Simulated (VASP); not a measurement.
A run of VASP 6.6.1 is set up as follows.

Contents of INCAR:

```
SYSTEM = Cd3Te2
PREC = Accurate
ENCUT = 500
EDIFF = 1E-7
ISMEAR = 0
SIGMA = 0.2
LREAL = .False.
LASPH = .True.
NELM = 120
ALGO = Normal
ISIF = 3
LWAVE = .False.
LCHARG = .False.
GGA = PE
IBRION = 2
NSW = 36
EDIFFG = -0.08
GGA_COMPAT = .False.
NELMIN = 4
```

The input KPOINTS:

```
Automatic mesh
0
Gamma
  3 3 3
  0 0 0
```

POSCAR

```
Cd3Te2
1.0
    3.5107858800      2.0269531700      2.9060355800
   -3.5107858800      2.0269531700      2.9060355800
    0.0000000000     -4.0539063500      2.9060355800
Cd Te
3 2
Direct
    0.5000000000      0.2469999900      0.7530000100
    0.7530000100      0.5000000000      0.2469999900
    0.2469999900      0.7530000100      0.5000000000
    0.2550000000      0.2550000000      0.2550000000
    0.7450000000      0.7450000000      0.7450000000
```

Potentials or basis: VASP PAW PBE potentials, release 64 (Cd, Te).

Run with:

```console
$ cat potpaw_PBE.64/Cd/POTCAR potpaw_PBE.64/Te/POTCAR > POTCAR
$ mpirun -np 1 vasp_std > vasp.out
```

Question: What does it give for the band gap on the k mesh?

Answer: Zero (bands 24 and 25 overlap by 2.10 eV).

Question: Estimate the space group after relaxing (to 0.1 Å).

Answer: R32 (No. 155).

Question: Estimate the relaxed volume.

Answer: 32.58 Å³/atom.

Question: Estimate the relaxed cell.

Answer: a = 5.461 Å, b = 5.461 Å, c = 5.461 Å, α = 90.08°, β = 90.08°, γ = 90.08°.

Stress tensor (GPa, compression positive):
```
-0.10  0.00  0.00
 0.00 -0.10  0.00
 0.00  0.00 -0.21
```

Caveat: the k points lie up to 0.38 Å⁻¹ apart in the final cell, too coarse for converged energies and pressures of a metal; the volume moved by over 15 % at a fixed basis, so the end points are rough; spin-orbit coupling is left out, which moves the levels of the heavy elements.

Cost: the PBE cell relaxation behind this (5 atoms in its input) took 2.2 min on one MPI rank of Intel Xeon (Emerald Rapids). The host was shared with other jobs, which can slow a run.
